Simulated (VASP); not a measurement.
Wanted: the native input for a VASP 6.6.1 run.

```yaml
Task: single point
Functional: r2SCAN
Dispersion: D4
Potentials_or_basis: VASP PAW PBE potentials, release 64 (Cu, O)
Cutoff: 660 eV
k_mesh: 6 × 6 × 6
Occupations: fermi-dirac, width 0.05 eV
Spin: no spin polarisation
Dipole_correction: no
Further_INCAR_settings: ALGO = Normal; EDIFF = 1e-06; NBANDS = 37
```

Cu2O:

```
CELL_PARAMETERS angstrom
4.23141 0.00000 0.00000
0.00000 4.23141 0.00000
0.00000 0.00000 4.23141
ATOMIC_POSITIONS crystal
Cu 0.75000 0.25000 0.75000
Cu 0.75000 0.75000 0.25000
Cu 0.25000 0.75000 0.75000
Cu 0.25000 0.25000 0.25000
O 0.50000 0.50000 0.50000
O 0.00000 0.00000 0.00000
```

The input as run:

POSCAR

```
Cu2O
1.0
    4.2314085345      0.0000000000      0.0000000000
    0.0000000000      4.2314085345      0.0000000000
    0.0000000000      0.0000000000      4.2314085345
Cu O
4 2
Direct
    0.7500000000      0.2500000000      0.7500000000
    0.7500000000      0.7500000000      0.2500000000
    0.2500000000      0.7500000000      0.7500000000
    0.2500000000      0.2500000000      0.2500000000
    0.5000000000      0.5000000000      0.5000000000
    0.0000000000      0.0000000000      0.0000000000
```

INCAR.step1

```
SYSTEM = Cu2O
PREC = Accurate
ENCUT = 660
ISMEAR = -1
SIGMA = 0.05
LREAL = .FALSE.
LASPH = .TRUE.
NELM = 120
NBANDS = 37
GGA = PE
ALGO = Normal
EDIFF = 1E-5
LWAVE = .TRUE.
LCHARG = .FALSE.
GGA_COMPAT = .FALSE.
```

INCAR.step2

```
SYSTEM = Cu2O
PREC = Accurate
ENCUT = 660
EDIFF = 1E-6
ISMEAR = -1
SIGMA = 0.05
LREAL = .FALSE.
LASPH = .TRUE.
NELM = 120
ALGO = Normal
ISIF = 2
LWAVE = .FALSE.
LCHARG = .FALSE.
METAGGA = R2SCAN
LMIXTAU = .TRUE.
IVDW = 13
VDW_S6 = 1.0
VDW_S8 = 0.6018749
VDW_A1 = 0.51559235
VDW_A2 = 5.77342911
NBANDS = 37
ISTART = 1
GGA_COMPAT = .FALSE.
```

KPOINTS

```
regular mesh
0
G
  6 6 6
  0 0 0
```

Potentials or basis: VASP PAW PBE potentials, release 64 (Cu, O).

The run is started by

```console
$ cat potpaw_PBE.64/Cu/POTCAR potpaw_PBE.64/O/POTCAR > POTCAR
$ cp INCAR.step1 INCAR
$ mpirun -np 1 vasp_std > vasp.out
$ cp INCAR.step2 INCAR
$ mpirun -np 1 vasp_std > vasp.out
```

Results of the run:

```
Pressure                   : 0.8 GPa
Band gap on the k mesh     : 0.81 eV
Dispersion energy per atom : -0.125 eV
```

Caveat: the PAW data sets were made with another functional, which shifts forces and pressure a little.

Wall time 5.5 min on 1 thread of Intel Xeon 8259CL, with other jobs on the host, peak memory 0.25 GiB.
